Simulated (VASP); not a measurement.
CoO: single point with PBE+U

Crystal: CoO.

```
CELL_PARAMETERS angstrom
1.50547 0.86918 2.43993
-1.50547 0.86918 2.43993
0.00000 -1.73837 2.43993
ATOMIC_POSITIONS crystal
Co 0.00000 0.00000 0.00000
O 0.50000 0.50000 0.50000
```

- Program: VASP 6.6.1
- Task: single point
- Functional: PBE
- Potentials or basis: VASP PAW PBE potentials, release 64 (Co_sv, O)
- Cutoff: 700 eV
- k mesh: 12 × 12 × 12
- Occupations: gaussian, width 0.02 eV
- Spin: no spin polarisation
- Hubbard terms: Co d U = 3.32 eV

```yaml
Pressure: -18.0 GPa
Band_gap_on_the_k_mesh: zero (an odd number of electrons rules out a gap without spin polarisation)
```

Stress tensor (GPa, compression positive):
```
-18.36   0.00   0.00
  0.00 -18.36   0.00
  0.00   0.00 -17.14
```

Levels at points of the mesh, in eV from the Fermi level:
```tsv
k point	band 8	band 9	band 10	band 11	band 12	band 13	band 14	band 15
(0.00, 0.00, 0.00)	-3.58	-2.95	-2.95	-2.92	-0.92	-0.92	1.02	16.68
(0.50, 0.00, 0.00)	-5.60	-2.03	-2.00	-1.66	1.60	1.62	5.03	9.33
(0.50, 0.50, 0.00)	-4.75	-3.87	-1.85	-1.85	-0.47	-0.03	6.21	9.67
(0.50, 0.50, 0.50)	-5.67	-2.01	-2.01	-1.64	1.62	1.62	4.97	9.45
```

Eigenvalues of the final occupation matrices:
```
    site  spin  trace               eigenvalues
site 1 d     1   3.43  0.35 0.35 0.91 0.91 0.91
site 1 d     2   3.43  0.35 0.35 0.91 0.91 0.91
```

It took 87 s on 1 thread of Intel(R) Xeon(R) Platinum 8488C (Sapphire Rapids), with other jobs on the host, peak memory 0.23 GiB.

Caveat: the cell stands under tension; an odd number of electrons without spin polarisation forces a metal; a magnetic or distorted state may lie lower; the run has no spin polarisation; U without spin polarisation on a metal has little footing. Spin polarisation is off, so any magnetic state and its effect on volume and gap are missing.
